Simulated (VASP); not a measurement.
# GaP (F-43m) in VASP: single point with r2SCAN

Aim: the single point of GaP with r2SCAN.

All numbers are computed with VASP 6.6.1; they aren't measurements. Logs are shortened: lines on timing, memory, paths and dates and some standing lists are left out, and cuts for length are marked.

### Step 1. The cell of the first run

The structure is cubic, space group F-43m (No. 216). The conventional cell has a = 5.451 Å, b = 5.451 Å, c = 5.451 Å, α = 90.00°, β = 90.00°, γ = 90.00°. Within 3.1 Å of Ga (site symmetry -43m) lie 4 P at 2.36 Å. P (site symmetry -43m) has 4 Ga at 2.36 Å within 3.1 Å.

### Step 2. Single point, r2SCAN

File POSCAR:

```
GaP
1.0
    0.0000000000      2.7256930125      2.7256930125
    2.7256930125      0.0000000000      2.7256930125
    2.7256930125      2.7256930125      0.0000000000
Ga P
1 1
Direct
    0.0000000000      0.0000000000      0.0000000000
    0.2500000000      0.2500000000      0.2500000000
```

File INCAR.step1:

```
SYSTEM = GaP
  PREC = Accurate
  ENCUT = 550
  ISMEAR = 0
  SIGMA = 0.01
  LREAL = .False.
  LASPH = .True.
  NELM = 120
  NBANDS = 16
  GGA = PE
  ALGO = Normal
  EDIFF = 1E-5
  LWAVE = .True.
  LCHARG = .False.
  GGA_COMPAT = .False.
```

File INCAR.step2:

```
SYSTEM = GaP
  PREC = Accurate
  ENCUT = 550
  EDIFF = 1E-6
  ISMEAR = 0
  SIGMA = 0.01
  LREAL = .False.
  LASPH = .True.
  NELM = 120
  ALGO = Normal
  ISIF = 2
  LWAVE = .False.
  LCHARG = .True.
  METAGGA = R2SCAN
  LMIXTAU = .True.
  LELF = .True.
  LVHAR = .True.
  NBANDS = 16
  ISTART = 1
  GGA_COMPAT = .False.
```

File KPOINTS:

```
Automatic mesh
0
Gamma
  8 8 8
  0 0 0
```

Potentials or basis: VASP PAW PBE potentials, release 64 (Ga_d, P).

Run with:

```sh
cat potpaw_PBE.64/Ga_d/POTCAR potpaw_PBE.64/P/POTCAR > POTCAR
cp INCAR.step1 INCAR
mpirun -np 1 vasp_std > vasp.out
cp INCAR.step2 INCAR
mpirun -np 1 vasp_std > vasp.out
```

OUTCAR:

```text
SYSTEM = GaP
   PREC = Accurate
   ENCUT = 550
   EDIFF = 1E-6
   ISMEAR = 0
   LREAL = .False.
   LASPH = .True.
   NELM = 120
   ISIF = 2
   METAGGA = R2SCAN
   ISTART = 1

 ion  position               nearest neighbor table
   1  0.000  0.000  0.000-   2 2.36   2 2.36   2 2.36   2 2.36
   2  0.250  0.250  0.250-   1 2.36   1 2.36   1 2.36   1 2.36

  LATTYP: Found a face centered cubic cell.
 ALAT       =     5.4513860250

  Lattice vectors:

 A1 = (   0.0000000000,   2.7256930125,   2.7256930125)
 A2 = (   2.7256930125,   0.0000000000,   2.7256930125)
 A3 = (   2.7256930125,   2.7256930125,   0.0000000000)

Analysis of symmetry for initial positions (statically):
=====================================================================
 Subroutine PRICEL returns:
 Original cell was already a primitive cell.

 Routine SETGRP: Setting up the symmetry group for a
 face centered cubic supercell.

 Subroutine GETGRP returns: Found 24 space group operations
 (whereof 24 operations were pure point group operations)
 out of a pool of 48 trial point group operations.

The static configuration has the point symmetry T_d .

Analysis of symmetry for dynamics (positions and initial velocities):
=====================================================================
 Subroutine PRICEL returns:
 Original cell was already a primitive cell.

 Routine SETGRP: Setting up the symmetry group for a
 face centered cubic supercell.

 Subroutine GETGRP returns: Found 24 space group operations
 (whereof 24 operations were pure point group operations)
 out of a pool of 48 trial point group operations.

The dynamic configuration has the point symmetry T_d .

 Subroutine INISYM returns: Found 24 space group operations
 (whereof 24 operations are pure point group operations),
 and found     1 'primitive' translations

----------------------------------------------------------------------------------------

                                     Primitive cell

  volume of cell :      40.5005

  direct lattice vectors                    reciprocal lattice vectors
     0.000000000  2.725693012  2.725693012    -0.183439587  0.183439587  0.183439587
     2.725693012  0.000000000  2.725693012     0.183439587 -0.183439587  0.183439587
     2.725693012  2.725693012  0.000000000     0.183439587  0.183439587 -0.183439587

  length of vectors
     3.854712025  3.854712025  3.854712025     0.317726684  0.317726684  0.317726684

  position of ions in fractional coordinates (direct lattice)
     0.000000000  0.000000000  0.000000000
     0.250000000  0.250000000  0.250000000

  ion indices of the primitive-cell ions
   primitive index   ion index
                 1           1
                 2           2

----------------------------------------------------------------------------------------

 KPOINTS: Automatic mesh

Automatic generation of k-mesh.
 Grid dimensions read from file:
 generate k-points for:    8    8    8

 Generating k-lattice:

  Cartesian coordinates                     Fractional coordinates (reciprocal lattice)
    -0.022929948  0.022929948  0.022929948     0.125000000  0.000000000  0.000000000
     0.022929948 -0.022929948  0.022929948     0.000000000  0.125000000  0.000000000
     0.022929948  0.022929948 -0.022929948     0.000000000  0.000000000  0.125000000

  Length of vectors
     0.039715836  0.039715836  0.039715836

  Shift w.r.t. Gamma in fractional coordinates (k-lattice)
     0.000000000  0.000000000  0.000000000

 Subroutine IBZKPT returns following result:
 ===========================================

 Found     29 irreducible k-points:

 Following reciprocal coordinates:
            Coordinates               Weight
  0.000000  0.000000  0.000000      1.000000
  0.125000  0.000000  0.000000      8.000000
  0.250000  0.000000  0.000000      8.000000
  0.375000  0.000000  0.000000      8.000000
  0.500000  0.000000  0.000000      4.000000
  0.125000  0.125000  0.000000      6.000000
[... 16 lines left out ...]
  0.500000  0.250000  0.125000     48.000000
 -0.375000  0.250000  0.125000     24.000000
 [... further k-points ...]
   k-points           NKPTS =     29   k-points in BZ     NKDIM =     29   number of bands    NBANDS=     16
   number of dos      NEDOS =    301   number of ions     NIONS =      2
   total plane-waves  NPLWV =  27000
   dimension x,y,z NGX =    30 NGY =   30 NGZ =   30
   dimension x,y,z NGXF=    60 NGYF=   60 NGZF=   60
   ions per type =               1   1
   NGX,Y,Z   is equivalent  to a cutoff of  12.94, 12.94, 12.94 a.u.
   NGXF,Y,Z  is equivalent  to a cutoff of  25.88, 25.88, 25.88 a.u.
 SYSTEM =  GaP
   PREC   = accura    normal or accurate (medium, high low for compatibility)
   ISTART =      1    job   : 0-new  1-cont  2-samecut
   ICHARG =      0    charge: 1-file 2-atom 10-const
   ISPIN  =      1    spin polarized calculation?
   LNONCOLLINEAR =      F non collinear calculations
   LSORBIT =      F    spin-orbit coupling
   LASPH  =      T    aspherical Exc in radial PAW
   ENCUT  =  550.0 eV  40.42 Ry    6.36 a.u.   7.37  7.37  7.37*2*pi/ulx,y,z
   NELM   =    120;   NELMIN=  2; NELMDL=  0     # of ELM steps
   EDIFF  = 0.1E-05   stopping-criterion for ELM
   LREAL  =      F    real-space projection
   EDIFFG = 0.1E-04   stopping-criterion for IOM
   NSW    =      0    number of steps for IOM
   IBRION =     -1    ionic relax: 0-MD 1-quasi-New 2-CG
   NFREE  =      0    steps in history (QN), initial steepest desc. (CG)
   ISIF   =      2    stress and relaxation
   ISYM   =      2    0-nonsym 1-usesym 2-fastsym
   POTIM  = 0.5000    time-step for ionic-motion
   TEBEG  =    0.0;   TEEND  =   0.0 temperature during run
   PSTRESS=    0.0 pullay stress
   NELECT =      18.0000    total number of electrons
   NUPDOWN=      -1.0000    fix difference up-down
   EMIN   =  10.00;   EMAX   =-10.00  energy-range for DOS
   EFERMI =   0.00;   METHOD = LEGACY
   ISMEAR =     0;   SIGMA  =   0.01  broadening in eV -4-tet -1-fermi 0-gaus
   EFERMI_NEDOS =   21; number of points for ismear=-14 and -15
   IALGO  =     38    algorithm
   IMIX   =      4    mixing-type and parameters
     AMIX     =   0.40;   BMIX     =  1.00
     AMIX_MAG =   1.60;   BMIX_MAG =  1.00
  volume/ion in A,a.u.               =      20.25       136.66
  Fermi-wavevector in a.u.,A,eV,Ry     =   1.249334  2.360900 21.236472  1.560837
  Thomas-Fermi vector in A             =   2.383380
   LORBIT       =      0    0 simple, 1 ext, 2 COOP (PROOUT), +10 PAW based schemes
   METAGGA = R2SCAN    functional components
   LHFCALC =     F    Hartree Fock is set to
   AEXX    =    0.0000 exact exchange contribution
   IVDW    =     0    specifies the selected vdW correction
   LEPSILON=     F    determine dielectric tensor
   LRPA    =     F    only Hartree local field effects (RPA)
 non-spin polarized calculation
 Gauss-broadening in eV      SIGMA  =   0.01
  energy-cutoff  :      550.00
  volume of cell :       40.50
 maximum number of plane-waves:      1243
 NGX is ok and might be reduce to    30

 number of electron      17.9999989 magnetization

 Free energy of the ion-electron system (eV)
  ---------------------------------------------------
  ext. energy  EPLUGINS =         0.00000000
  ---------------------------------------------------
  free energy    TOTEN  =       -21.46300713 eV

  energy without entropy =      -21.46300713  energy(sigma->0) =      -21.46300713

 E-fermi :   4.5566     XC(G=0): -10.5464

 val. band max:        4.4570225397   @ k =   0.0000   0.0000   0.0000
 cond. band min:       6.3600518198   @ k =   0.3750   0.3750   0.0000
 fundamental gap:      1.9030292800
 Fermi energy:         4.5565669531

 k-point     1 :       0.0000    0.0000    0.0000
  band No.  band energies     occupation
      1     -10.5316      2.00000
      2     -10.5316      2.00000
      3     -10.5316      2.00000
      4     -10.4181      2.00000
      5     -10.4181      2.00000
      6      -8.5607      2.00000
[... 8 lines left out ...]
     15      14.7295      0.00000
     16      14.7295      0.00000

 k-point     2 :       0.1250    0.0000    0.0000
  band No.  band energies     occupation
      1     -10.5478      2.00000
      2     -10.5266      2.00000
      3     -10.5266      2.00000
      4     -10.4181      2.00000
      5     -10.4181      2.00000
      6      -8.3472      2.00000
[... 8 lines left out ...]
     15      14.1032      0.00000
     16      14.8284      0.00000

 k-point     3 :       0.2500    0.0000    0.0000
  band No.  band energies     occupation
      1     -10.5824      2.00000
      2     -10.5156      2.00000
      3     -10.5156      2.00000
      4     -10.4167      2.00000
      5     -10.4167      2.00000
      6      -7.7452      2.00000
[... 8 lines left out ...]
     15      13.9290      0.00000
     16      15.0159      0.00000

 k-point     4 :       0.3750    0.0000    0.0000
  band No.  band energies     occupation
      1     -10.6126      2.00000
      2     -10.5070      2.00000
      3     -10.5070      2.00000
      4     -10.4130      2.00000
      5     -10.4130      2.00000
      6      -6.9100      2.00000
[... 8 lines left out ...]
     15      15.1993      0.00000
     16      15.1993      0.00000

 k-point     5 :       0.5000    0.0000    0.0000
  band No.  band energies     occupation
      1     -10.6242      2.00000
      2     -10.5042      2.00000
      3     -10.5042      2.00000
      4     -10.4106      2.00000
      5     -10.4106      2.00000
      6      -6.4009      2.00000
[... 8 lines left out ...]
     15      16.7858      0.00000
     16      16.7858      0.00000

 k-point     6 :       0.1250    0.1250    0.0000
  band No.  band energies     occupation
      1     -10.5575      2.00000
      2     -10.5218      2.00000
      3     -10.5218      2.00000
      4     -10.4224      2.00000
      5     -10.4147      2.00000
      6      -8.2766      2.00000
[... 8 lines left out ...]
     15      14.9875      0.00000
     16      15.2044      0.00000

 k-point     7 :       0.2500    0.1250    0.0000
  band No.  band energies     occupation
      1     -10.5847      2.00000
      2     -10.5126      2.00000
      3     -10.5104      2.00000
      4     -10.4256      2.00000
      5     -10.4115      2.00000
      6      -7.8032      2.00000
[... 8 lines left out ...]
     15      15.0041      0.00000
     16      16.2828      0.00000

 k-point     8 :       0.3750    0.1250    0.0000
  band No.  band energies     occupation
      1     -10.6115      2.00000
      2     -10.5050      2.00000
      3     -10.5007      2.00000
      4     -10.4238      2.00000
      5     -10.4087      2.00000
      6      -7.0270      2.00000
[... 8 lines left out ...]
     15      15.9315      0.00000
     16      15.9637      0.00000

 k-point     9 :       0.5000    0.1250    0.0000
  band No.  band energies     occupation
      1     -10.6259      2.00000
      2     -10.5014      2.00000
      3     -10.4973      2.00000
      4     -10.4177      2.00000
      5     -10.4092      2.00000
      6      -6.3182      2.00000
[... 8 lines left out ...]
     15      16.7889      0.00000
     16      17.1672      0.00000
[... 172 lines left out ...]
 k-point    19 :       0.5000    0.3750    0.0000
  band No.  band energies     occupation
      1     -10.6539      2.00000
      2     -10.4709      2.00000
      3     -10.4669      2.00000
      4     -10.4486      2.00000
      5     -10.3982      2.00000
      6      -5.6892      2.00000
[... 8 lines left out ...]
     15      17.1212      0.00000
     16      18.4610      0.00000

 k-point    20 :      -0.3750    0.3750    0.0000
  band No.  band energies     occupation
      1     -10.6462      2.00000
      2     -10.4810      2.00000
      3     -10.4712      2.00000
      4     -10.4384      2.00000
      5     -10.4048      2.00000
      6      -5.5036      2.00000
[... 8 lines left out ...]
     15      15.4285      0.00000
     16      20.0636      0.00000

 k-point    21 :       0.5000    0.5000    0.0000
  band No.  band energies     occupation
      1     -10.6621      2.00000
      2     -10.4615      2.00000
      3     -10.4615      2.00000
      4     -10.4556      2.00000
      5     -10.3948      2.00000
      6      -5.4664      2.00000
[... 8 lines left out ...]
     15      17.4924      0.00000
     16      18.1340      0.00000

 k-point    22 :       0.3750    0.2500    0.1250
  band No.  band energies     occupation
      1     -10.6081      2.00000
      2     -10.5027      2.00000
      3     -10.4985      2.00000
      4     -10.4294      2.00000
      5     -10.4084      2.00000
      6      -7.2349      2.00000
[... 8 lines left out ...]
     15      16.2120      0.00000
     16      17.6305      0.00000

 k-point    23 :       0.5000    0.2500    0.1250
  band No.  band energies     occupation
      1     -10.6255      2.00000
      2     -10.4979      2.00000
      3     -10.4886      2.00000
      4     -10.4272      2.00000
      5     -10.4086      2.00000
      6      -6.4496      2.00000
[... 8 lines left out ...]
     15      16.6859      0.00000
     16      17.9987      0.00000

 k-point    24 :      -0.3750    0.2500    0.1250
  band No.  band energies     occupation
      1     -10.6319      2.00000
      2     -10.4969      2.00000
      3     -10.4851      2.00000
      4     -10.4235      2.00000
      5     -10.4104      2.00000
      6      -5.9782      2.00000
[... 8 lines left out ...]
     15      17.1240      0.00000
     16      17.7049      0.00000

 [... further k-points ...]

------------------------ aborting loop because EDIFF is reached ----------------------------------------

  FORCE on cell =-STRESS in cart. coord.  units (eV):
  Direction    XX          YY          ZZ          XY          YZ          ZX
  --------------------------------------------------------------------------------------
  -------------------------------------------------------------------------------------
  Total       -0.0164034     -0.0164034     -0.0164034      0.0000000      0.0000000      0.0000000
  in kB       -0.6489083     -0.6489083     -0.6489083      0.0000000      0.0000000      0.0000000
  external PRESSURE =      -0.6489083 kB  Pullay stress =       0.0000000 kB

 VOLUME and BASIS-vectors are now :
 -----------------------------------------------------------------------------
  energy-cutoff  :      550.00
  volume of cell :       40.50
      direct lattice vectors                 reciprocal lattice vectors
     0.000000000  2.725693012  2.725693012    -0.183439587  0.183439587  0.183439587
     2.725693012  0.000000000  2.725693012     0.183439587 -0.183439587  0.183439587
     2.725693012  2.725693012  0.000000000     0.183439587  0.183439587 -0.183439587

 POSITION                                       TOTAL-FORCE (eV/Angst)
 -----------------------------------------------------------------------------------
      0.00000      0.00000      0.00000         0.000000      0.000000      0.000000
      1.36285      1.36285      1.36285        -0.000000     -0.000000     -0.000000
 -----------------------------------------------------------------------------------
    total drift:                               -0.000002     -0.000002     -0.000002

  FREE ENERGIE OF THE ION-ELECTRON SYSTEM (eV)
  ---------------------------------------------------
  free  energy   TOTEN  =       -21.4630071304 eV

  energy  without entropy=      -21.4630071304  energy(sigma->0) =      -21.46300713
```

It took 1.9 min on 1 thread of Intel Xeon 8481C, shared host; peak memory 0.18 GiB.

Results:

| Item | Value |
| --- | --- |
| Free energy | -21.4630 eV |
| Pressure | -0.1 GPa |
| Band gap on the k mesh | 1.90 eV (least direct gap 2.34 eV) |

Caveat: the PAW data sets were made with another functional, which shifts forces and pressure a little. A k mesh can miss the band edges.
